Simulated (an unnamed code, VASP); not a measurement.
MgSe: VASP beside the unnamed code

```
Mg Se
1.0
     4.22147    0.00000    0.00000
    -2.11073    3.65590    0.00000
     0.00000    0.00000    6.61222
Mg Se
2 2
Direct
  0.66667 0.33333 0.49831
  0.33333 0.66667 0.99831
  0.66667 0.33333 0.87669
  0.33333 0.66667 0.37669
```

Change from the starting cell: zz strain of -3 %, crystal datasets.

Alike in both runs: task electric field gradients; functional PBE; k mesh 7 × 7 × 4; occupations fermi-dirac, width 0.01 eV; no spin polarisation.

|  | VASP | unnamed code |
| --- | --- | --- |
| version | VASP 6.6.1 | unnamed code |
| potentials or method | VASP PAW PBE potentials, release 64 (Mg, Se), cutoff 520 eV | all-electron PAW with datasets made for the crystal, scalar-relativistic |

```csv
,VASP,unnamed code,unnamed code less VASP
gap on the k mesh at the Fermi level (eV),2.74,2.74,+0.003
pressure (GPa),2.7,2.8,+0.04
"traceless stress, the component that is largest in VASP (GPa)",1.97,1.96,-0.016
rms of the force components (eV/Å),0.162,0.162,-0.0002
size of Vzz on the site where it differs most (V/Å²),15.9,15.5,-0.40
```

Atom by atom the forces differ by 0.000 eV/Å (rms over components). The unnamed code ran all-electron here, and VASP with PAW potentials.

Cost of the runs:

- unnamed code: 12 s of wall time on 1 thread of an Arm Neoverse V1, started by `dft run input.yaml --threads 1 --pin off --max-ram 6144MiB --backend cpu --events-out ev --progress --plain --runs-dir out`.

Each run was timed once on a host shared with other jobs, which can slow it. A run may also have computed things that aren't shown. The unnamed code was a development build. These times show the scale of the cost.
